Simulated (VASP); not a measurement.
# LiH (P6_3/mmc) in VASP: relaxation of cell and atoms with PBE

Aim: the relaxation of cell and atoms of LiH with PBE.

Program: VASP 6.6.1. These are calculated values, not measurements. Logs are shortened: lines on timing, memory, paths and dates and some standing lists are left out, and cuts for length are marked.

**1. The cell of the first run**

The structure is hexagonal, space group P6_3/mmc (No. 194). Conventional cell: a = 2.561 Å, b = 2.561 Å, c = 3.202 Å, α = 90.00°, β = 90.00°, γ = 120.00°. Li (site symmetry -6m2) has 5 H at 1.48 to 1.60 Å within 2.0 Å. H (site symmetry -6m2) has 5 Li at 1.48 to 1.60 Å within 2.0 Å.

**2. Relaxation of cell and atoms, PBE**

File INCAR:

```
SYSTEM = LiH
  PREC = Accurate
  ENCUT = 1230
  EDIFF = 1E-7
  ISMEAR = -1
  SIGMA = 0.02
  LREAL = .FALSE.
  LASPH = .TRUE.
  NELM = 120
  ALGO = Normal
  ISIF = 3
  LWAVE = .FALSE.
  LCHARG = .FALSE.
  GGA = PE
  IBRION = 2
  NSW = 80
  EDIFFG = -0.005
  GGA_COMPAT = .FALSE.
  NELMIN = 4
```

File KPOINTS:

```
Automatic mesh
0
G
  12 12 8
  0 0 0
```

File POSCAR:

```
LiH
1.0
    2.5614742019      0.0000000000      0.0000000000
   -1.2807371010      2.2183017300      0.0000000000
    0.0000000000      0.0000000000      3.2016726000
Li H
2 2
Direct
    0.3333333333      0.6666666667      0.2500000000
    0.6666666667      0.3333333333      0.7500000000
    0.6666666667      0.3333333333      0.2500000000
    0.3333333333      0.6666666667      0.7500000000
```

Potentials or basis: VASP PAW PBE potentials, release 64 (Li_sv, H_h).

Run with:

```
$ cat potpaw_PBE.64/Li_sv/POTCAR potpaw_PBE.64/H_h/POTCAR > POTCAR
$ mpirun -np 1 vasp_std > vasp.out
```

OUTCAR:

```text
SYSTEM = LiH
   PREC = Accurate
   ENCUT = 1230
   EDIFF = 1E-7
   ISMEAR = -1
   LREAL = .FALSE.
   LASPH = .TRUE.
   NELM = 120
   ISIF = 3
   GGA = PE
   IBRION = 2
   NSW = 80
   EDIFFG = -0.005
   NELMIN = 4

 ion  position               nearest neighbor table
   1  0.333  0.667  0.250-   3 1.48   3 1.48   3 1.48   4 1.60   4 1.60   2 2.18   2 2.18   2 2.18
                             2 2.18   2 2.18   2 2.18
   2  0.667  0.333  0.750-   4 1.48   4 1.48   4 1.48   3 1.60   3 1.60   1 2.18   1 2.18   1 2.18
                             1 2.18   1 2.18   1 2.18
   3  0.667  0.333  0.250-   1 1.48   1 1.48   1 1.48   2 1.60   2 1.60
   4  0.333  0.667  0.750-   2 1.48   2 1.48   2 1.48   1 1.60   1 1.60

  LATTYP: Found a hexagonal cell.
 ALAT       =     2.5614742019
 C/A-ratio  =     1.2499335725

  Lattice vectors:

 A1 = (   2.5614742019,   0.0000000000,   0.0000000000)
 A2 = (  -1.2807371010,   2.2183017300,   0.0000000000)
 A3 = (   0.0000000000,   0.0000000000,   3.2016726000)

Analysis of symmetry for initial positions (statically):
=====================================================================
 Subroutine PRICEL returns:
 Original cell was already a primitive cell.

 Routine SETGRP: Setting up the symmetry group for a
 hexagonal supercell.

 Subroutine GETGRP returns: Found 24 space group operations
 (whereof 12 operations were pure point group operations)
 out of a pool of 24 trial point group operations.

The static configuration has the point symmetry D_3d.
 The point group associated with its full space group is D_6h.

Analysis of symmetry for dynamics (positions and initial velocities):
=====================================================================
 Subroutine PRICEL returns:
 Original cell was already a primitive cell.

 Routine SETGRP: Setting up the symmetry group for a
 hexagonal supercell.

 Subroutine GETGRP returns: Found 24 space group operations
 (whereof 12 operations were pure point group operations)
 out of a pool of 24 trial point group operations.

The dynamic configuration has the point symmetry D_3d.
 The point group associated with its full space group is D_6h.

 Subroutine INISYM returns: Found 24 space group operations
 (whereof 12 operations are pure point group operations),
 and found     1 'primitive' translations

----------------------------------------------------------------------------------------

                                     Primitive cell

  volume of cell :      18.1923

  direct lattice vectors                    reciprocal lattice vectors
     2.561474202  0.000000000  0.000000000     0.390400184  0.225397651  0.000000000
    -1.280737101  2.218301730  0.000000000     0.000000000  0.450795303  0.000000000
     0.000000000  0.000000000  3.201672600     0.000000000  0.000000000  0.312336745

  length of vectors
     2.561474202  2.561474202  3.201672600     0.450795303  0.450795303  0.312336745

  position of ions in fractional coordinates (direct lattice)
     0.333333333  0.666666667  0.250000000
     0.666666667  0.333333333  0.750000000
     0.666666667  0.333333333  0.250000000
     0.333333333  0.666666667  0.750000000

  ion indices of the primitive-cell ions
   primitive index   ion index
                 1           1
                 2           2
                 3           3
                 4           4

----------------------------------------------------------------------------------------

 KPOINTS: Automatic mesh

Automatic generation of k-mesh.
 Grid dimensions read from file:
 generate k-points for:   12   12    8

 Generating k-lattice:

  Cartesian coordinates                     Fractional coordinates (reciprocal lattice)
     0.032533349  0.018783138  0.000000000     0.083333333 -0.000000000  0.000000000
     0.000000000  0.037566275  0.000000000     0.000000000  0.083333333  0.000000000
     0.000000000  0.000000000  0.039042093     0.000000000  0.000000000  0.125000000

  Length of vectors
     0.037566275  0.037566275  0.039042093

  Shift w.r.t. Gamma in fractional coordinates (k-lattice)
     0.000000000  0.000000000  0.000000000

 Subroutine IBZKPT returns following result:
 ===========================================

 Found     95 irreducible k-points:

 Following reciprocal coordinates:
            Coordinates               Weight
  0.000000  0.000000  0.000000      1.000000
  0.083333 -0.000000  0.000000      6.000000
  0.166667 -0.000000  0.000000      6.000000
  0.250000 -0.000000  0.000000      6.000000
  0.333333 -0.000000  0.000000      6.000000
  0.416667  0.000000  0.000000      6.000000
[... 16 lines left out ...]
  0.250000 -0.000000  0.125000     12.000000
  0.333333 -0.000000  0.125000     12.000000
 [... further k-points ...]
   k-points           NKPTS =     95   k-points in BZ     NKDIM =     95   number of bands    NBANDS=      8
   number of dos      NEDOS =    301   number of ions     NIONS =      4
   total plane-waves  NPLWV =  36000
   dimension x,y,z NGX =    30 NGY =   30 NGZ =   40
   dimension x,y,z NGXF=    60 NGYF=   60 NGZF=   80
   ions per type =               2   2
   NGX,Y,Z   is equivalent  to a cutoff of  19.47, 19.47, 20.77 a.u.
   NGXF,Y,Z  is equivalent  to a cutoff of  38.94, 38.94, 41.54 a.u.
 SYSTEM =  LiH
   PREC   = accura    normal or accurate (medium, high low for compatibility)
   ISTART =      0    job   : 0-new  1-cont  2-samecut
   ICHARG =      2    charge: 1-file 2-atom 10-const
   ISPIN  =      1    spin polarized calculation?
   LNONCOLLINEAR =      F non collinear calculations
   LSORBIT =      F    spin-orbit coupling
   LASPH  =      T    aspherical Exc in radial PAW
   ENCUT  = 1230.0 eV  90.40 Ry    9.51 a.u.   7.32  7.32  9.16*2*pi/ulx,y,z
   NELM   =    120;   NELMIN=  4; NELMDL= -5     # of ELM steps
   EDIFF  = 0.1E-06   stopping-criterion for ELM
   LREAL  =      F    real-space projection
   EDIFFG = -.5E-02   stopping-criterion for IOM
   NSW    =     80    number of steps for IOM
   IBRION =      2    ionic relax: 0-MD 1-quasi-New 2-CG
   NFREE  =      1    steps in history (QN), initial steepest desc. (CG)
   ISIF   =      3    stress and relaxation
   ISYM   =      2    0-nonsym 1-usesym 2-fastsym
   POTIM  = 0.5000    time-step for ionic-motion
   TEBEG  =    0.0;   TEEND  =   0.0 temperature during run
   PSTRESS=    0.0 pullay stress
   NELECT =       8.0000    total number of electrons
   NUPDOWN=      -1.0000    fix difference up-down
   EMIN   =  10.00;   EMAX   =-10.00  energy-range for DOS
   EFERMI =   0.00;   METHOD = LEGACY
   ISMEAR =    -1;   SIGMA  =   0.02  broadening in eV -4-tet -1-fermi 0-gaus
   EFERMI_NEDOS =   21; number of points for ismear=-14 and -15
   IALGO  =     38    algorithm
   IMIX   =      4    mixing-type and parameters
     AMIX     =   0.40;   BMIX     =  1.00
     AMIX_MAG =   1.60;   BMIX_MAG =  1.00
  volume/ion in A,a.u.               =       4.55        30.69
  Fermi-wavevector in a.u.,A,eV,Ry     =   1.244923  2.352562 21.086745  1.549832
  Thomas-Fermi vector in A             =   2.379168
   LORBIT       =      0    0 simple, 1 ext, 2 COOP (PROOUT), +10 PAW based schemes
   GGA     = PE    functional components
   LHFCALC =     F    Hartree Fock is set to
   AEXX    =    0.0000 exact exchange contribution
   IVDW    =     0    specifies the selected vdW correction
   LEPSILON=     F    determine dielectric tensor
   LRPA    =     F    only Hartree local field effects (RPA)
 conjugate gradient relaxation of ions
 non-spin polarized calculation
  energy-cutoff  :     1230.00
  volume of cell :       18.19
 maximum number of plane-waves:      1818
 NGX is ok and might be reduce to    30

--------------------------------------- Ionic step        1  -------------------------------------------

 number of electron       8.0000001 magnetization

 Free energy of the ion-electron system (eV)
  ---------------------------------------------------
  ext. energy  EPLUGINS =         0.00000000
  ---------------------------------------------------
  free energy    TOTEN  =        -9.66139401 eV

  energy without entropy =       -9.66117859  energy(sigma->0) =       -9.66128630

 E-fermi :   4.3984     XC(G=0): -10.3726

 val. band max:        4.3784117225   @ k =   0.3333   0.3333   0.1250
 cond. band min:       4.4110874636   @ k =   0.0833  -0.0000   0.0000
 fundamental gap:      0.0326757411
 Fermi energy:         4.3983698698

 k-point     1 :       0.0000    0.0000    0.0000
  band No.  band energies     occupation
      1     -40.8572      2.00000
      2     -40.2429      2.00000
      3      -3.6936      2.00000
      4       4.5571      0.00071
      5       6.5148      0.00000
      6      19.3033      0.00000
      7      19.3033      0.00000
      8      21.5777      0.00000
[... 243 lines left out ...]
 k-point    24 :       0.3333   -0.0000    0.1250
  band No.  band energies     occupation
      1     -40.6263      2.00000
      2     -40.3035      2.00000
      3      -2.1398      2.00000
      4       1.8116      2.00000
      5       9.6394      0.00000
      6      12.0432      0.00000
      7      14.5920      0.00000
      8      17.6879      0.00000

 [... further k-points ...]
[... 5 lines left out ...]
  --------------------------------------------------------------------------------------
  -------------------------------------------------------------------------------------
  Total        8.0034195      8.0034195      8.2764788     -0.0000000      0.0000000     -0.0000000
  in kB      704.8531434    704.8531434    728.9011993     -0.0000000      0.0000000     -0.0000000
  external PRESSURE =     712.8691620 kB  Pullay stress =       0.0000000 kB
[... 61 lines left out ...]
  energy  without entropy=      -11.3399875912  energy(sigma->0) =      -11.33998759

--------------------------------------- Ionic step        3  -------------------------------------------

 number of electron       7.9999997 magnetization

 E-fermi :   1.0645     XC(G=0):  -8.4464

 val. band max:        0.6787590912   @ k =   0.0000   0.0000   0.0000
 cond. band min:       2.1703671993   @ k =   0.3333   0.3333   0.0000
 fundamental gap:      1.4916081081
 Fermi energy:         1.0644853263

 k-point     1 :       0.0000    0.0000    0.0000
  band No.  band energies     occupation
      1     -43.8372      2.00000
      2     -43.7298      2.00000
      3      -5.2375      2.00000
      4       0.6788      2.00000
      5       3.5612      0.00000
      6      12.3664      0.00000
      7      12.3664      0.00000
      8      13.3359      0.00000
[... 243 lines left out ...]
 k-point    24 :       0.3333   -0.0000    0.1250
  band No.  band energies     occupation
      1     -43.8003      2.00000
      2     -43.7435      2.00000
      3      -3.7712      2.00000
      4      -0.7197      2.00000
      5       5.4946      0.00000
      6       7.0717      0.00000
      7       9.1909      0.00000
      8      10.9027      0.00000

 [... further k-points ...]
[... 5 lines left out ...]
  --------------------------------------------------------------------------------------
  -------------------------------------------------------------------------------------
  Total        1.3726971      1.3726971      1.3104997     -0.0000000     -0.0000000      0.0000000
  in kB       70.3268604     70.3268604     67.1403258     -0.0000000     -0.0000000      0.0000000
  external PRESSURE =      69.2646822 kB  Pullay stress =       0.0000000 kB
[... 213 lines left out ...]
  energy  without entropy=      -12.1458073829  energy(sigma->0) =      -12.14580738

--------------------------------------- Ionic step        9  -------------------------------------------

 number of electron       8.0000003 magnetization

 Free energy of the ion-electron system (eV)
  ---------------------------------------------------
  ext. energy  EPLUGINS =         0.00000000
  ---------------------------------------------------
  free energy    TOTEN  =       -12.14582446 eV

  energy without entropy =      -12.14582446  energy(sigma->0) =      -12.14582446

 E-fermi :   0.2220     XC(G=0):  -7.9197

 val. band max:       -0.1297943988   @ k =   0.0000   0.0000   0.0000
 cond. band min:       1.7034627890   @ k =   0.3333   0.3333   0.0000
 fundamental gap:      1.8332571878
 Fermi energy:         0.2219722891

 k-point     1 :       0.0000    0.0000    0.0000
  band No.  band energies     occupation
      1     -44.7200      2.00000
      2     -44.6605      2.00000
      3      -5.3957      2.00000
      4      -0.1298      2.00000
      5       2.9178      0.00000
      6      10.6668      0.00000
      7      10.6668      0.00000
      8      11.3567      0.00000
[... 243 lines left out ...]
 k-point    24 :       0.3333   -0.0000    0.1250
  band No.  band energies     occupation
      1     -44.7003      2.00000
      2     -44.6687      2.00000
      3      -4.0319      2.00000
      4      -1.2697      2.00000
      5       4.5484      0.00000
      6       5.9459      0.00000
      7       7.8766      0.00000
      8       9.3138      0.00000

 [... further k-points ...]
[... 5 lines left out ...]
  --------------------------------------------------------------------------------------
  -------------------------------------------------------------------------------------
  Total        0.0169929      0.0169929     -0.0142966     -0.0000000      0.0000000      0.0000000
  in kB        0.7377062      0.7377062     -0.6206545     -0.0000000      0.0000000      0.0000000
  external PRESSURE =       0.2849193 kB  Pullay stress =       0.0000000 kB
[... 19 lines left out ...]
  FREE ENERGIE OF THE ION-ELECTRON SYSTEM (eV)
  ---------------------------------------------------
  free  energy   TOTEN  =       -12.1458244616 eV

  energy  without entropy=      -12.1458244616  energy(sigma->0) =      -12.14582446

 reached required accuracy - stopping structural energy minimisation
```

It took 6 min on 1 thread of Intel Xeon Platinum 8259CL at 2.50GHz (Skylake/Cascade Lake), shared host; peak memory 0.2 GiB.

What came out:

- Free energy: -12.1458 eV
- Relaxed volume: 9.23 Å³/atom
- Relaxed cell: a = 3.239 Å, b = 3.239 Å, c = 4.062 Å, α = 90.00°, β = 90.00°, γ = 120.00°
- Space group after relaxing (to 0.1 Å): P6_3/mmc (No. 194)
- Energy gained by relaxing: 621.1 meV/atom
- Ionic steps: 9
- Pressure after relaxing: 0.0 GPa
- Band gap on the k mesh: 1.83 eV (least direct gap 3.05 eV)

The path:
```
step  energy change (eV)  largest force (eV/Å)  pressure (GPa)  volume (Å³)
   1              0.0000                0.0000           71.29        18.19
   2             -1.6786                0.0000           27.32        24.06
   3             -2.3755                0.0000            6.93        31.27
   4             -2.4765                0.0000            1.56        35.29
   5             -2.4843                0.0000            0.06        36.87
   6             -2.4839                0.0000           -0.33        37.34
   7             -2.4842                0.0000           -0.21        37.19
   8             -2.4844                0.0000            0.09        36.83
   9             -2.4844                0.0000            0.03        36.91
```

Final structure:
```xyz
4
Lattice="3.2391 0.0000 0.0000 -1.6195 2.8051 0.0000 0.0000 0.0000 4.0618" Properties=species:S:1:pos:R:3 pbc="T T T"
Li    0.0000    1.8701    1.0155
Li    1.6195    0.9350    3.0464
H     1.6195    0.9350    1.0155
H     0.0000    1.8701    3.0464
```

Levels at points of the mesh, in eV from the valence-band top:
| k point | band 1 | band 2 | band 3 | band 4 | band 5 | band 6 | band 7 | band 8 |
| --- | --- | --- | --- | --- | --- | --- | --- | --- |
| (0.00, 0.00, 0.00) | -44.59 | -44.53 | -5.27 | 0.00 | 3.05 | 10.80 | 10.80 | 11.49 |
| (0.50, 0.00, 0.00) | -44.56 | -44.54 | -2.81 | -2.07 | 4.51 | 6.79 | 7.37 | 8.67 |
| (0.00, 0.00, 0.50) | -44.56 | -44.56 | -3.75 | -3.75 | 9.61 | 9.61 | 12.82 | 12.82 |
| (0.50, 0.00, 0.50) | -44.55 | -44.55 | -2.44 | -2.44 | 4.31 | 4.31 | 9.56 | 9.56 |

Caveat: the volume moved by over 15 % at a fixed basis, so the end points are rough.
